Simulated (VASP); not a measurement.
# SnO2 (R-3m) in VASP: notebook, part 2 of 2

VASP 6.6.1.

### 3 Equation of state, AM05

POSCAR.step1

```
SnO2
1.0
    1.5670474539      0.9047352694      4.6520243648
   -1.5670474539      0.9047352694      4.6520243648
    0.0000000000     -1.8094705388      4.6520243648
Sn O
1 2
Direct
    0.5000000000      0.5000000000      0.5000000000
    0.7628300000      0.7628300000      0.7628300000
    0.2371700000      0.2371700000      0.2371700000
```

POSCAR.step2

```
SnO2
1.0
    1.5840819130      0.9145701189      4.7025938089
   -1.5840819130      0.9145701189      4.7025938089
    0.0000000000     -1.8291402378      4.7025938089
Sn O
1 2
Direct
    0.5000000000      0.5000000000      0.5000000000
    0.7628300000      0.7628300000      0.7628300000
    0.2371700000      0.2371700000      0.2371700000
```

POSCAR.step3

```
SnO2
1.0
    1.6007576849      0.9241978803      4.7520984343
   -1.6007576849      0.9241978803      4.7520984343
    0.0000000000     -1.8483957606      4.7520984343
Sn O
1 2
Direct
    0.5000000000      0.5000000000      0.5000000000
    0.7628300000      0.7628300000      0.7628300000
    0.2371700000      0.2371700000      0.2371700000
```

POSCAR.step4

```
SnO2
1.0
    1.6170930752      0.9336291223      4.8005925840
   -1.6170930752      0.9336291223      4.8005925840
    0.0000000000     -1.8672582446      4.8005925840
Sn O
1 2
Direct
    0.5000000000      0.5000000000      0.5000000000
    0.7628300000      0.7628300000      0.7628300000
    0.2371700000      0.2371700000      0.2371700000
```

POSCAR.step5

```
SnO2
1.0
    1.6331049391      0.9428735762      4.8481262950
   -1.6331049391      0.9428735762      4.8481262950
    0.0000000000     -1.8857471524      4.8481262950
Sn O
1 2
Direct
    0.5000000000      0.5000000000      0.5000000000
    0.7628300000      0.7628300000      0.7628300000
    0.2371700000      0.2371700000      0.2371700000
```

POSCAR.step6

```
SnO2
1.0
    1.6488088345      0.9519402245      4.8947457539
   -1.6488088345      0.9519402245      4.8947457539
    0.0000000000     -1.9038804490      4.8947457539
Sn O
1 2
Direct
    0.5000000000      0.5000000000      0.5000000000
    0.7628300000      0.7628300000      0.7628300000
    0.2371700000      0.2371700000      0.2371700000
```

POSCAR.step7

```
SnO2
1.0
    1.6642191561      0.9608373778      4.9404936929
   -1.6642191561      0.9608373778      4.9404936929
    0.0000000000     -1.9216747556      4.9404936929
Sn O
1 2
Direct
    0.5000000000      0.5000000000      0.5000000000
    0.7628300000      0.7628300000      0.7628300000
    0.2371700000      0.2371700000      0.2371700000
```

INCAR

```
SYSTEM = SnO2
ALGO     = Normal         ! electronic algorithm
EDIFF    = 1E-7           ! SCF threshold, eV
EFERMI   = MIDGAP       
ENCUT    = 840            ! plane-wave cutoff, eV
GGA      = AM             ! functional
GGA_COMPAT= .False.      
ISIF     = 2              ! what is computed and relaxed
ISMEAR   = 0              ! smearing method
KPAR     = 8            
LASPH    = .True.         ! aspherical terms in the spheres
LCHARG   = .False.        ! write CHGCAR
LREAL    = .False.        ! projectors in reciprocal space
LWAVE    = .False.        ! write WAVECAR
NELM     = 120            ! most SCF steps
NSW      = 0              ! ionic steps
PREC     = Accurate       ! precision mode
SIGMA    = 0.03           ! smearing width, eV
```

KPOINTS

```
Automatic mesh
0
Gamma
  13 13 13
  0 0 0
```

Potentials or basis: VASP PAW PBE potentials, release 64 (Sn_d, O).

Launch:

```console
> cat potpaw_PBE.64/Sn_d/POTCAR potpaw_PBE.64/O/POTCAR > POTCAR
> cp POSCAR.step1 POSCAR
> mpirun -np 8 vasp_std > vasp.out
> cp POSCAR.step2 POSCAR
> mpirun -np 8 vasp_std > vasp.out
> cp POSCAR.step3 POSCAR
> mpirun -np 8 vasp_std > vasp.out
> cp POSCAR.step4 POSCAR
> mpirun -np 8 vasp_std > vasp.out
> cp POSCAR.step5 POSCAR
> mpirun -np 8 vasp_std > vasp.out
> cp POSCAR.step6 POSCAR
> mpirun -np 8 vasp_std > vasp.out
> cp POSCAR.step7 POSCAR
> mpirun -np 8 vasp_std > vasp.out
```

OUTCAR:

```text
SYSTEM = SnO2
   EDIFF = 1E-7
   EFERMI = MIDGAP
   ENCUT = 840
   GGA = AM
   ISIF = 2
   ISMEAR = 0
   LASPH = .True.
   LREAL = .False.
   NELM = 120
   NSW = 0
   PREC = Accurate

 ion  position               nearest neighbor table
   1  0.500  0.500  0.500-   3 2.19   3 2.19   2 2.19   2 2.19   3 2.19   2 2.19
   2  0.763  0.763  0.763-   1 2.19   1 2.19   1 2.19
   3  0.237  0.237  0.237-   1 2.19   1 2.19   1 2.19

  LATTYP: Found a trigonal (rhomboedric) cell.
 ALAT       =     5.3010670431
 COS(alpha) =     0.8028828391

  Lattice vectors:

 A1 = (   1.6642191561,   0.9608373778,   4.9404936929)
 A2 = (  -1.6642191561,   0.9608373778,   4.9404936929)
 A3 = (   0.0000000000,  -1.9216747556,   4.9404936929)

Analysis of symmetry for initial positions (statically):
=====================================================================
 Subroutine PRICEL returns:
 Original cell was already a primitive cell.

 Routine SETGRP: Setting up the symmetry group for a
 trigonal (rhombohedral) supercell.

 Subroutine GETGRP returns: Found 12 space group operations
 (whereof 12 operations were pure point group operations)
 out of a pool of 12 trial point group operations.

The static configuration has the point symmetry D_3d.

Analysis of symmetry for dynamics (positions and initial velocities):
=====================================================================
 Subroutine PRICEL returns:
 Original cell was already a primitive cell.

 Routine SETGRP: Setting up the symmetry group for a
 trigonal (rhombohedral) supercell.

 Subroutine GETGRP returns: Found 12 space group operations
 (whereof 12 operations were pure point group operations)
 out of a pool of 12 trial point group operations.

The dynamic configuration has the point symmetry D_3d.

 Subroutine INISYM returns: Found 12 space group operations
 (whereof 12 operations are pure point group operations),
 and found     1 'primitive' translations

[... 119 lines left out ...]
  volume/ion in A,a.u.               =      15.80       106.62
  Fermi-wavevector in a.u.,A,eV,Ry     =   1.340104  2.532430 24.434426  1.795880
  Thomas-Fermi vector in A             =   2.468444
   LORBIT       =      0    0 simple, 1 ext, 2 COOP (PROOUT), +10 PAW based schemes
   GGA     = AM    functional components
   LHFCALC =     F    Hartree Fock is set to
   AEXX    =    0.0000 exact exchange contribution
   IVDW    =     0    specifies the selected vdW correction
   LEPSILON=     F    determine dielectric tensor
   LRPA    =     F    only Hartree local field effects (RPA)

   CSHIFT  =0.1000    complex shift for real part using Kramers Kronig

   OMEGAMAX=  -1.0    maximum frequency
 non-spin polarized calculation
 Gauss-broadening in eV      SIGMA  =   0.03
  energy-cutoff  :      840.00
  volume of cell :       47.40
 maximum number of plane-waves:      2639
 NGX is ok and might be reduce to    50

 number of electron      26.0000000 magnetization

 Free energy of the ion-electron system (eV)
  ---------------------------------------------------
  ext. energy  EPLUGINS =         0.00000000
  ---------------------------------------------------
  free energy    TOTEN  =       -18.50136189 eV

  energy without entropy =      -18.50136189  energy(sigma->0) =      -18.50136189

 E-fermi :   3.1841     XC(G=0):  -9.6148

 val. band max:        2.4658092860   @ k =  -0.1538   0.1538   0.0000
 cond. band min:       3.9023833220   @ k =   0.0000   0.0000   0.0000
 fundamental gap:      1.4365740360
 Fermi energy:         3.1840963040

 k-point     1 :       0.0000    0.0000    0.0000
  band No.  band energies     occupation
      1     -17.5358      2.00000
      2     -17.3893      2.00000
      3     -17.3893      2.00000
      4     -17.2862      2.00000
      5     -17.2862      2.00000
      6     -14.9562      2.00000
[... 457 lines left out ...]
      4     -17.3010      2.00000
      5     -17.2073      2.00000
      6     -13.8472      2.00000
[... 9 lines left out ...]
     16      11.0772      0.00000
     17      13.0932      0.00000

 [... further k-points ...]

------------------------ aborting loop because EDIFF is reached ----------------------------------------

  FORCE on cell =-STRESS in cart. coord.  units (eV):
  Direction    XX          YY          ZZ          XY          YZ          ZX
  --------------------------------------------------------------------------------------
  -------------------------------------------------------------------------------------
  Total       -4.7627981     -4.7627981     -2.4455494      0.0000000     -0.0000000      0.0000000
  in kB     -160.9869777   -160.9869777    -82.6618301      0.0000000     -0.0000000      0.0000000
  external PRESSURE =    -134.8785952 kB  Pullay stress =       0.0000000 kB

 VOLUME and BASIS-vectors are now :
 -----------------------------------------------------------------------------
  energy-cutoff  :      840.00
  volume of cell :       47.40
      direct lattice vectors                 reciprocal lattice vectors
     1.664219156  0.960837378  4.940493693     0.300441200  0.173459808  0.067469640
    -1.664219156  0.960837378  4.940493693    -0.300441200  0.173459808  0.067469640
     0.000000000 -1.921674756  4.940493693     0.000000000 -0.346919615  0.067469640

 POSITION                                       TOTAL-FORCE (eV/Angst)
 -----------------------------------------------------------------------------------
      0.00000      0.00000      7.41074        -0.000000      0.000000      0.000000
      0.00000      0.00000     11.30627         0.000000      0.000000      1.141453
      0.00000      0.00000      3.51521         0.000000     -0.000000     -1.141453
 -----------------------------------------------------------------------------------
    total drift:                                0.000000      0.000000      0.000000

  FREE ENERGIE OF THE ION-ELECTRON SYSTEM (eV)
  ---------------------------------------------------
  free  energy   TOTEN  =       -18.5013618915 eV

  energy  without entropy=      -18.5013618915  energy(sigma->0) =      -18.50136189
```

Run time: 12 min. Hardware: 8 MPI ranks of Intel Xeon 6975P-C (Granite Rapids), shared host; peak memory 0.6 GiB.

What came out:

```yaml
Equilibrium_volume: 14.07 Å³/atom
Bulk_modulus_at_fixed_shape_and_positions: 153 GPa
Pressure_derivative_of_the_bulk_modulus: 4.8
```

Energy against volume, from the lowest point:
```tsv
volume (Å³/atom)	energy (meV/atom)
13.191	29.71
13.626	7.15
14.061	0.00
14.496	5.77
14.930	22.34
15.365	47.94
15.800	81.06
```

Caveat: the cell was scaled at fixed shape and fractional positions, which overstates the stiffness of a crystal with free parameters, most of all of layers and chains; the PAW data sets were made with another functional, which shifts forces and pressure a little; spin-orbit coupling is left out, which moves the levels of the heavy elements.

### 4 Elastic constants, LDA

INCAR

```
SYSTEM = SnO2
ALGO = Normal
EDIFF = 1E-8
ENCUT = 600
IBRION = 6
ISIF = 3
ISMEAR = 0
LASPH = .TRUE.
LCHARG = .FALSE.
LREAL = .FALSE.
LWAVE = .FALSE.
NBANDS = 20
NELM = 80
NFREE = 2
NSW = 1
POTIM = 0.015
PREC = Accurate
SIGMA = 0.01
```

KPOINTS

```
k-points
0
G
  7 7 7
  0 0 0
```

POSCAR

```
SnO2
1.0
    1.6170930752      0.9336291223      4.8005925840
   -1.6170930752      0.9336291223      4.8005925840
    0.0000000000     -1.8672582446      4.8005925840
Sn O
1 2
Direct
    0.5000000000      0.5000000000      0.5000000000
    0.7628300000      0.7628300000      0.7628300000
    0.2371700000      0.2371700000      0.2371700000
```

Potentials or basis: VASP PAW LDA potentials, release 64 (Sn_d, O).

Launch:

```console
> cat potpaw_LDA.64/Sn_d/POTCAR potpaw_LDA.64/O/POTCAR > POTCAR
> mpirun -np 1 vasp_std > vasp.out
```

Run time: 23 min. Hardware: 1 thread of Intel Xeon 6975P-C (Granite Rapids), shared host; peak memory 0.46 GiB.

The run converged. Its results:

```
Voigt bulk modulus                                      : 67 GPa
Highest phonon frequency at Γ, LO-TO splitting left out : 464 cm⁻¹
```

Phonon frequencies in cm⁻¹ (negative: imaginary):
| q point | frequencies |
| --- | --- |
| (0.000, 0.000, 0.000) | 0 0 0 365 365 416 416 449 464 |

Elastic tensor in Voigt notation (GPa, in the Cartesian axes of the cell as first typed):
```
250  67  -4  -3   0   0
 67 250  -4   3   0   0
 -4  -4 -18   0   0   0
 -3   3   0   9   0   0
  0   0   0   0   9  -3
  0   0   0   0  -3  91
```

Clamped-ion elastic tensor (GPa):
```
291 108  61  -5   0   0
108 291  61   5   0   0
 61  61  87   0   0   0
 -5   5   0  83   0   0
  0   0   0   0  83  -5
  0   0   0   0  -5  91
```

Pressure term: the pressures along x, y and z are −9.2, −9.2 and −7.3 GPa, from OUTCAR's first "in kB" line. That line isn't among those quoted here. By the convention of its IBRION = 6 tables, VASP leaves the pressure out of the nine constants of the upper-left block (C11, C12, …, C33). The slopes of stress against strain, which give the moduli and decide stability, include it. So each of those nine had the mean of the pressures along its two axes added, and the others, such as C44, are unchanged. For a stress that isn't hydrostatic this is approximate, and the constants may still be off by about 2 GPa. That makes C11 250 GPa in place of 260, and the Voigt bulk modulus 67 GPa in place of 76.

Caveat: the cell is under stress, which shifts elastic constants; the elastic tensor has a negative eigenvalue, so either the cell is unstable as it stands or the mesh is too thin; spin-orbit coupling is left out, which moves the levels of the heavy elements.

### 5 Overview

```tsv
task	level	potentials or basis	k mesh	cutoff (eV)	smearing	tolerance level	purpose	dipole correction	ions in elastic constants	V0 of scaled cells (Å³/atom)	B0 (GPa)
equation of state	AM05	VASP PAW PBE potentials, release 64 (Sn_d, O)	8 × 8 × 8	520	gaussian 0.03 eV	tight	equation of state	-	-	14.08	153
equation of state	AM05	VASP PAW PBE potentials, release 64 (Sn_d, O)	13 × 13 × 13	840	gaussian 0.03 eV	tight	equation of state	-	-	14.07	153
elastic constants	LDA	VASP PAW LDA potentials, release 64 (Sn_d, O)	7 × 7 × 7	600	gaussian 0.01 eV	-	-	no	relaxed	-	-
```

Alike in all rows: no spin polarisation; cell as given.

Caveats: spin-orbit coupling is left out, which moves the levels of the heavy elements; the cell was scaled at fixed shape and fractional positions, which overstates the stiffness of a crystal with free parameters, most of all of layers and chains (at least some runs); the PAW data sets were made with another functional, which shifts forces and pressure a little (at least some runs); the cell is under stress, which shifts elastic constants (at least some runs); the elastic tensor has a negative eigenvalue, so either the cell is unstable as it stands or the mesh is too thin (at least some runs).

Total energies depend on the potentials used, so only differences within one code and one set of settings carry meaning.
